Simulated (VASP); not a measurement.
Sc, 2 atoms in the cell. The structure is monoclinic, space group P2_1/m (No. 11). The conventional cell has a = 3.309 Å, b = 5.273 Å, c = 3.309 Å, α = 90.00°, β = 120.00°, γ = 90.00°. Within 4.1 Å of Sc (site symmetry m) lie 14 Sc at 3.11 to 3.90 Å. 

* Program: VASP 6.6.1
* Task: single point
* Functional: LDA
* Potentials or basis: VASP PAW LDA potentials, release 64 (Sc_sv)
* Cutoff: 520 eV
* k mesh: 8 × 8 × 4
* Occupations: fermi-dirac, width 0.05 eV
* Spin: no spin polarisation
* Dipole correction: no
* Further INCAR settings: ALGO = Normal; EDIFF = 1e-06; NBANDS = 18

Potentials or basis: VASP PAW LDA potentials, release 64 (Sc_sv).

Launch:

```sh
$ cat potpaw_LDA.64/Sc_sv/POTCAR > POTCAR
$ mpirun -np 1 vasp_std > vasp.out
```

Hardware: 1 thread of Intel Xeon 8481C, with other jobs on the host.

Problem. How long does it take, and how much memory?

Solution. Wall time 68 s on 1 thread of Intel Xeon 8481C, on a shared host, peak memory 0.21 GiB. Counts: scf iterations 11, k points 102.
